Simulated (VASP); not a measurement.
# BAs (F-43m) in VASP: further runs, part 2 of 2

VASP 6.6.1. The steps go on from the part before.

**3. Single point, PBE (13.49 Å³/atom)**

This run uses another cell than the first one, of 13.49 Å³/atom.

The input, INCAR:

```
SYSTEM = BAs
PREC = Accurate
ENCUT = 500
EDIFF = 1E-6
ISMEAR = 0
SIGMA = 0.02
LREAL = .FALSE.
LASPH = .TRUE.
NELM = 120
ALGO = Normal
ISIF = 2
LWAVE = .FALSE.
LCHARG = .FALSE.
GGA = PE
NBANDS = 11
GGA_COMPAT = .FALSE.
```

The input, KPOINTS:

```
Automatic mesh
0
G
  14 14 14
  0 0 0
```

The input, POSCAR:

```
BAs
1.0
    0.0000000000      2.3802723120      2.3802723120
    2.3802723120      0.0000000000      2.3802723120
    2.3802723120      2.3802723120      0.0000000000
B As
1 1
Direct
    0.0000000000      0.0000000000      0.0000000000
    0.2500000000      0.2500000000      0.2500000000
```

Potentials or basis: VASP PAW PBE potentials, release 64 (B, As).

Run with:

```
cat potpaw_PBE.64/B/POTCAR potpaw_PBE.64/As/POTCAR > POTCAR
mpirun -np 1 vasp_std > vasp.out
```

OUTCAR:

```text
SYSTEM = BAs
   PREC = Accurate
   ENCUT = 500
   EDIFF = 1E-6
   ISMEAR = 0
   LREAL = .FALSE.
   LASPH = .TRUE.
   NELM = 120
   ISIF = 2
   GGA = PE

 ion  position               nearest neighbor table
   1  0.000  0.000  0.000-   2 2.06   2 2.06   2 2.06   2 2.06
   2  0.250  0.250  0.250-   1 2.06   1 2.06   1 2.06   1 2.06

  LATTYP: Found a face centered cubic cell.
 ALAT       =     4.7605446240

  Lattice vectors:

 A1 = (   0.0000000000,   2.3802723120,   2.3802723120)
 A2 = (   2.3802723120,   0.0000000000,   2.3802723120)
 A3 = (   2.3802723120,   2.3802723120,   0.0000000000)

Analysis of symmetry for initial positions (statically):
=====================================================================
 Subroutine PRICEL returns:
 Original cell was already a primitive cell.

 Routine SETGRP: Setting up the symmetry group for a
 face centered cubic supercell.

 Subroutine GETGRP returns: Found 24 space group operations
 (whereof 24 operations were pure point group operations)
 out of a pool of 48 trial point group operations.

The static configuration has the point symmetry T_d .

Analysis of symmetry for dynamics (positions and initial velocities):
=====================================================================
 Subroutine PRICEL returns:
 Original cell was already a primitive cell.

 Routine SETGRP: Setting up the symmetry group for a
 face centered cubic supercell.

 Subroutine GETGRP returns: Found 24 space group operations
 (whereof 24 operations were pure point group operations)
 out of a pool of 48 trial point group operations.

The dynamic configuration has the point symmetry T_d .

 Subroutine INISYM returns: Found 24 space group operations
 (whereof 24 operations are pure point group operations),
 and found     1 'primitive' translations

----------------------------------------------------------------------------------------

                                     Primitive cell

  volume of cell :      26.9718

  direct lattice vectors                    reciprocal lattice vectors
     0.000000000  2.380272312  2.380272312    -0.210059999  0.210059999  0.210059999
     2.380272312  0.000000000  2.380272312     0.210059999 -0.210059999  0.210059999
     2.380272312  2.380272312  0.000000000     0.210059999  0.210059999 -0.210059999

  length of vectors
     3.366213386  3.366213386  3.366213386     0.363834591  0.363834591  0.363834591

  position of ions in fractional coordinates (direct lattice)
     0.000000000  0.000000000  0.000000000
     0.250000000  0.250000000  0.250000000

  ion indices of the primitive-cell ions
   primitive index   ion index
                 1           1
                 2           2

----------------------------------------------------------------------------------------

 KPOINTS: Automatic mesh

Automatic generation of k-mesh.
 Grid dimensions read from file:
 generate k-points for:   14   14   14

 Generating k-lattice:

  Cartesian coordinates                     Fractional coordinates (reciprocal lattice)
    -0.015004286  0.015004286  0.015004286     0.071428571  0.000000000  0.000000000
     0.015004286 -0.015004286  0.015004286     0.000000000  0.071428571  0.000000000
     0.015004286  0.015004286 -0.015004286     0.000000000  0.000000000  0.071428571

  Length of vectors
     0.025988185  0.025988185  0.025988185

  Shift w.r.t. Gamma in fractional coordinates (k-lattice)
     0.000000000  0.000000000  0.000000000

 Subroutine IBZKPT returns following result:
 ===========================================

 Found    104 irreducible k-points:

 Following reciprocal coordinates:
            Coordinates               Weight
  0.000000  0.000000  0.000000      1.000000
  0.071429  0.000000  0.000000      8.000000
  0.142857  0.000000  0.000000      8.000000
  0.214286  0.000000  0.000000      8.000000
  0.285714  0.000000  0.000000      8.000000
  0.357143  0.000000  0.000000      8.000000
[... 16 lines left out ...]
  0.214286  0.142857  0.000000     24.000000
  0.285714  0.142857  0.000000     24.000000
 [... further k-points ...]
   k-points           NKPTS =    104   k-points in BZ     NKDIM =    104   number of bands    NBANDS=     11
   number of dos      NEDOS =    301   number of ions     NIONS =      2
   total plane-waves  NPLWV =  21952
   dimension x,y,z NGX =    28 NGY =   28 NGZ =   28
   dimension x,y,z NGXF=    56 NGYF=   56 NGZF=   56
   ions per type =               1   1
   NGX,Y,Z   is equivalent  to a cutoff of  13.83, 13.83, 13.83 a.u.
   NGXF,Y,Z  is equivalent  to a cutoff of  27.66, 27.66, 27.66 a.u.
 SYSTEM =  BAs
   PREC   = accura    normal or accurate (medium, high low for compatibility)
   ISTART =      0    job   : 0-new  1-cont  2-samecut
   ICHARG =      2    charge: 1-file 2-atom 10-const
   ISPIN  =      1    spin polarized calculation?
   LNONCOLLINEAR =      F non collinear calculations
   LSORBIT =      F    spin-orbit coupling
   LASPH  =      T    aspherical Exc in radial PAW
   ENCUT  =  500.0 eV  36.75 Ry    6.06 a.u.   6.14  6.14  6.14*2*pi/ulx,y,z
   NELM   =    120;   NELMIN=  2; NELMDL= -5     # of ELM steps
   EDIFF  = 0.1E-05   stopping-criterion for ELM
   LREAL  =      F    real-space projection
   EDIFFG = 0.1E-04   stopping-criterion for IOM
   NSW    =      0    number of steps for IOM
   IBRION =     -1    ionic relax: 0-MD 1-quasi-New 2-CG
   NFREE  =      0    steps in history (QN), initial steepest desc. (CG)
   ISIF   =      2    stress and relaxation
   ISYM   =      2    0-nonsym 1-usesym 2-fastsym
   POTIM  = 0.5000    time-step for ionic-motion
   TEBEG  =    0.0;   TEEND  =   0.0 temperature during run
   PSTRESS=    0.0 pullay stress
   NELECT =       8.0000    total number of electrons
   NUPDOWN=      -1.0000    fix difference up-down
   EMIN   =  10.00;   EMAX   =-10.00  energy-range for DOS
   EFERMI =   0.00;   METHOD = LEGACY
   ISMEAR =     0;   SIGMA  =   0.02  broadening in eV -4-tet -1-fermi 0-gaus
   EFERMI_NEDOS =   21; number of points for ismear=-14 and -15
   IALGO  =     38    algorithm
   IMIX   =      4    mixing-type and parameters
     AMIX     =   0.40;   BMIX     =  1.00
     AMIX_MAG =   1.60;   BMIX_MAG =  1.00
  volume/ion in A,a.u.               =      13.49        91.01
  Fermi-wavevector in a.u.,A,eV,Ry     =   1.091779  2.063164 16.217900  1.191982
  Thomas-Fermi vector in A             =   2.228031
   LORBIT       =      0    0 simple, 1 ext, 2 COOP (PROOUT), +10 PAW based schemes
   GGA     = PE    functional components
   LHFCALC =     F    Hartree Fock is set to
   AEXX    =    0.0000 exact exchange contribution
   IVDW    =     0    specifies the selected vdW correction
   LEPSILON=     F    determine dielectric tensor
   LRPA    =     F    only Hartree local field effects (RPA)
 non-spin polarized calculation
 Gauss-broadening in eV      SIGMA  =   0.02
  energy-cutoff  :      500.00
  volume of cell :       26.97
 maximum number of plane-waves:       701
 NGX is ok and might be reduce to    28

 number of electron       8.0000000 magnetization

 Free energy of the ion-electron system (eV)
  ---------------------------------------------------
  ext. energy  EPLUGINS =         0.00000000
  ---------------------------------------------------
  free energy    TOTEN  =       -11.39910203 eV

  energy without entropy =      -11.39910203  energy(sigma->0) =      -11.39910203

 E-fermi :   6.3485     XC(G=0): -10.6293

 val. band max:        6.2409351312   @ k =   0.0000   0.0000   0.0000
 cond. band min:       7.4263895193   @ k =   0.4286   0.4286   0.0000
 fundamental gap:      1.1854543881
 Fermi energy:         6.3484777199

 k-point     1 :       0.0000    0.0000    0.0000
  band No.  band energies     occupation
      1      -9.2552      2.00000
      2       6.2409      2.00000
      3       6.2409      2.00000
      4       6.2409      2.00000
      5       9.5306      0.00000
      6       9.5306      0.00000
      7       9.5306      0.00000
      8      11.0599      0.00000
      9      15.8743      0.00000
     10      19.2336      0.00000
     11      19.2336      0.00000
[... 309 lines left out ...]
 k-point    24 :       0.2857    0.1429    0.0000
  band No.  band energies     occupation
      1      -8.0405      2.00000
      2       1.5814      2.00000
      3       4.0298      2.00000
      4       4.1751      2.00000
      5       9.0471      0.00000
      6      11.4182      0.00000
      7      12.5371      0.00000
      8      12.6999      0.00000
      9      16.8224      0.00000
     10      19.1271      0.00000
     11      19.5600      0.00000

 [... further k-points ...]

------------------------ aborting loop because EDIFF is reached ----------------------------------------

  FORCE on cell =-STRESS in cart. coord.  units (eV):
  Direction    XX          YY          ZZ          XY          YZ          ZX
  --------------------------------------------------------------------------------------
  -------------------------------------------------------------------------------------
  Total        0.8371310      0.8371310      0.8371310     -0.0000000     -0.0000000     -0.0000000
  in kB       49.7272107     49.7272107     49.7272107     -0.0000000     -0.0000000     -0.0000000
  external PRESSURE =      49.7272107 kB  Pullay stress =       0.0000000 kB

 VOLUME and BASIS-vectors are now :
 -----------------------------------------------------------------------------
  energy-cutoff  :      500.00
  volume of cell :       26.97
      direct lattice vectors                 reciprocal lattice vectors
     0.000000000  2.380272312  2.380272312    -0.210059999  0.210059999  0.210059999
     2.380272312  0.000000000  2.380272312     0.210059999 -0.210059999  0.210059999
     2.380272312  2.380272312  0.000000000     0.210059999  0.210059999 -0.210059999

 POSITION                                       TOTAL-FORCE (eV/Angst)
 -----------------------------------------------------------------------------------
      0.00000      0.00000      0.00000        -0.000000      0.000000      0.000000
      1.19014      1.19014      1.19014         0.000000     -0.000000     -0.000000
 -----------------------------------------------------------------------------------
    total drift:                               -0.000000     -0.000000     -0.000000

  FREE ENERGIE OF THE ION-ELECTRON SYSTEM (eV)
  ---------------------------------------------------
  free  energy   TOTEN  =       -11.3991020301 eV

  energy  without entropy=      -11.3991020301  energy(sigma->0) =      -11.39910203
```

Run time: 34 s. Hardware: 1 thread of Intel Xeon 8481C, shared host; peak memory 0.17 GiB.

Results:

```
Free energy            : -11.3991 eV
Pressure               : 5.0 GPa
Band gap on the k mesh : 1.19 eV (least direct gap 3.29 eV)
```

Caveat: the cell stands under pressure.

**4. Single point, PBE (14.74 Å³/atom)**

This run uses another cell than the first one, of 14.74 Å³/atom.

INCAR, as its differences from that of step 3:

```diff
@@ -12,4 +12,6 @@
 LWAVE = .FALSE.
-LCHARG = .FALSE.
+LCHARG = .TRUE.
 GGA = PE
+LELF = .TRUE.
+LVHAR = .TRUE.
 NBANDS = 11
```

KPOINTS is that of step 3.

The input, POSCAR:

```
BAs
1.0
    0.0000000000      2.4517227397      2.4517227397
    2.4517227397      0.0000000000      2.4517227397
    2.4517227397      2.4517227397      0.0000000000
B As
1 1
Direct
    0.0000000000      0.0000000000      0.0000000000
    0.2500000000      0.2500000000      0.2500000000
```

Run with:

```
cat potpaw_PBE.64/B/POTCAR potpaw_PBE.64/As/POTCAR > POTCAR
mpirun -np 1 vasp_std > vasp.out
```

Wall time 38 s (1 thread of Intel Xeon 8481C, shared host); peak memory 0.18 GiB.

It converged, with:

```
Free energy            : -11.3823 eV
Pressure               : -6.3 GPa
Band gap on the k mesh : 1.28 eV (least direct gap 3.18 eV)
```

Levels at points of the mesh, in eV from the valence-band top:
```csv
k point,band 2,band 3,band 4,band 5,band 6,band 7
"(0.00, 0.00, 0.00)",0.00,0.00,0.00,3.18,3.18,3.18
"(0.50, 0.00, 0.00)",-8.24,-1.69,-1.69,2.25,4.69,4.69
"(0.50, 0.50, 0.00)",-8.11,-3.76,-3.76,1.51,1.52,10.63
```

Caveat: the cell stands under tension.

**5. Overview**

```tsv
cell	gap on the mesh (eV)	pressure (GPa)
a = 3.295 Å, angles 60.0°, 2 atoms	1.11	16.0
a = 3.366 Å, angles 60.0°, 2 atoms	1.19	5.0
a = 3.467 Å, angles 60.0°, 2 atoms	1.28	-6.3
```

Alike in all rows: task single point; level PBE; potentials or basis VASP PAW PBE potentials, release 64 (B, As); no spin polarisation; k mesh 14 × 14 × 14; cutoff (eV) 500; smearing gaussian 0.02 eV.

Caveats: the cell stands under pressure (at least some runs); the cell stands under tension (at least some runs).

Total energies depend on the potentials used, so only differences within one code and one set of settings carry meaning.
